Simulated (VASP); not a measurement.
## Mn: single point with PBE

The system is Mn.

```xyz
1
Lattice="2.2846 0.0000 0.0000 0.0000 2.2846 0.0000 0.0000 0.0000 2.2846" Properties=species:S:1:pos:R:3 pbc="T T T"
Mn    0.0000    0.0000    0.0000
```

This isn't the form of Mn at room conditions, which is a 58-atom cubic cell.

* Program: VASP 6.6.1
* Task: single point
* Functional: PBE
* Potentials or basis: VASP PAW PBE potentials, release 64 (Mn_pv)
* Cutoff: 500 eV
* k mesh: 13 × 13 × 13
* Occupations: fermi-dirac, width 0.1 eV
* Spin: no spin polarisation
* Dipole correction: no
* Further INCAR settings: ALGO = Normal; EDIFF = 1e-06; NBANDS = 12

```json
{"Pressure": "0.1 GPa", "Band gap on the k mesh": "zero (an odd number of electrons rules out a gap without spin polarisation)"}
```

Levels at points of the mesh, in eV from the Fermi level:
| k point | band 3 | band 4 | band 5 | band 6 | band 7 | band 8 | band 9 | band 10 |
| --- | --- | --- | --- | --- | --- | --- | --- | --- |
| (0.00, 0.00, 0.00) | -47.71 | -7.99 | -3.65 | -3.65 | 1.66 | 1.66 | 1.66 | 20.35 |

Run time: 8.5 s on 1 thread of Intel Xeon 8481C, on a shared host, peak memory 0.12 GiB.

Caveat: the run has no spin polarisation. Spin polarisation is off, so any magnetic state and its effect on volume and gap are missing.
